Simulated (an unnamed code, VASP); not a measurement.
Two plane-wave programs on WS2

Contents of INCAR:

```
SYSTEM = WS2
PREC     = Accurate       ! precision mode
ENCUT    = 500            ! plane-wave cutoff, eV
EDIFF    = 1E-6           ! SCF threshold, eV
ISMEAR   = 0              ! smearing method
SIGMA    = 0.05           ! smearing width, eV
LREAL    = .FALSE.        ! projectors in reciprocal space
LASPH    = .TRUE.         ! aspherical terms in the spheres
NELM     = 120            ! most SCF steps
ALGO     = Normal         ! electronic algorithm
ISIF     = 2              ! what is computed and relaxed
LWAVE    = .FALSE.        ! write WAVECAR
LCHARG   = .FALSE.        ! write CHGCAR
GGA      = PS             ! functional
IVDW     = 12             ! dispersion correction
NBANDS   = 64             ! bands
GGA_COMPAT= .FALSE.
```

KPOINTS

```
regular mesh
0
G
  6 6 6
  0 0 0
```

POSCAR

```
WS2
1.0
   -6.2407890192      0.0000000000      0.0000000000
   -3.1203945096      5.4046818303      0.0000000000
   -3.1203945096      1.8015606101     -5.8413921014
W S
4 8
Direct
    0.4993606434      0.9993606434      0.0019180698
    0.4993606434      0.4993606434      0.0019180698
    0.9993606434      0.9993606434      0.0019180698
    0.9993606434      0.4993606434      0.0019180698
    0.2371047554      0.7747907773      0.7133136900
    0.2554860797      0.2554860797      0.7335417609
    0.7554860797      0.7554860797      0.7335417609
    0.7554860797      0.2554860797      0.7335417609
    0.0764532769      0.5764532769      0.2706401693
    0.0764532769      0.0764532769      0.2706401693
    0.5764532769      0.5764532769      0.2706401693
    0.5764532769      0.0764532769      0.2706401693
```

Input for the unnamed code:

```yaml
crystal:
  lattice:
    - [-6.2407890192, 0.0, 0.0]
    - [-3.1203945096, 5.4046818303, 0.0]
    - [-3.1203945096, 1.8015606101, -5.8413921014]
  atoms:
    - { symbol: W, position: [0.4993606434, 0.9993606434, 0.0019180698] }
    - { symbol: W, position: [0.4993606434, 0.4993606434, 0.0019180698] }
    - { symbol: W, position: [0.9993606434, 0.9993606434, 0.0019180698] }
    - { symbol: W, position: [0.9993606434, 0.4993606434, 0.0019180698] }
    - { symbol: S, position: [0.2371047554, 0.7747907773, 0.71331369] }
    - { symbol: S, position: [0.2554860797, 0.2554860797, 0.7335417609] }
    - { symbol: S, position: [0.7554860797, 0.7554860797, 0.7335417609] }
    - { symbol: S, position: [0.7554860797, 0.2554860797, 0.7335417609] }
    - { symbol: S, position: [0.0764532769, 0.5764532769, 0.2706401693] }
    - { symbol: S, position: [0.0764532769, 0.0764532769, 0.2706401693] }
    - { symbol: S, position: [0.5764532769, 0.5764532769, 0.2706401693] }
    - { symbol: S, position: [0.5764532769, 0.0764532769, 0.2706401693] }
basis:
  ecutwfc: 420
kpoints:
  mp_grid: { grid: [6, 6, 6] }
hamiltonian:
  xc: pbesol
  dispersion: d3bj
scf:
  occupations: { method: gaussian, width: 0.05 }
output:
  forces: true
  stress: true
  eigenvalues: true
```

Alike in both runs: task single point; functional PBEsol; dispersion D3(BJ); k mesh 6 × 6 × 6; occupations gaussian, width 0.05 eV; no spin polarisation.

```csv
,VASP,unnamed code
version,VASP 6.6.1,unnamed code
potentials or method,"VASP PAW PBE potentials, release 64 (W_sv, S)","scalar-relativistic, plane waves, PAW"
plane-wave cutoff (eV),500,420
valence electrons in the cell,104,104
```

```csv
,VASP,unnamed code,unnamed code less VASP
gap on the k mesh at the Fermi level (eV),0.67,0.64,-0.023
least direct gap on the mesh (eV),1.50,1.50,-0.004
pressure (GPa),-1.2,-1.3,-0.14
"traceless stress, the component that is largest in VASP (GPa)",-1.04,-1.04,+0.004
rms of the force components (eV/Å),0.434,0.435,+0.0009
```

VASP's potentials were made for PBE, not for PBEsol. Atom by atom the forces differ by 0.008 eV/Å (rms over components).

Neither program's run includes spin-orbit coupling.

How long it took:

|  | unnamed code | VASP |
| --- | --- | --- |
| wall time | 64 s | not given |
| run on | 1 thread | 1 core |
| processor | AMD EPYC 7R43 (Zen 3) | Intel Xeon 8259CL |
| launch command | `dft run input.yaml --threads 1 --pin off --max-ram 2560MiB --backend cpu --events-out ev --progress --plain --runs-dir out` | `mpirun -np 1 vasp_std > vasp.out` |

Each time is that of a single run on a shared host, so it is rough. A time includes anything else that the run computed. The unnamed code was a development build.
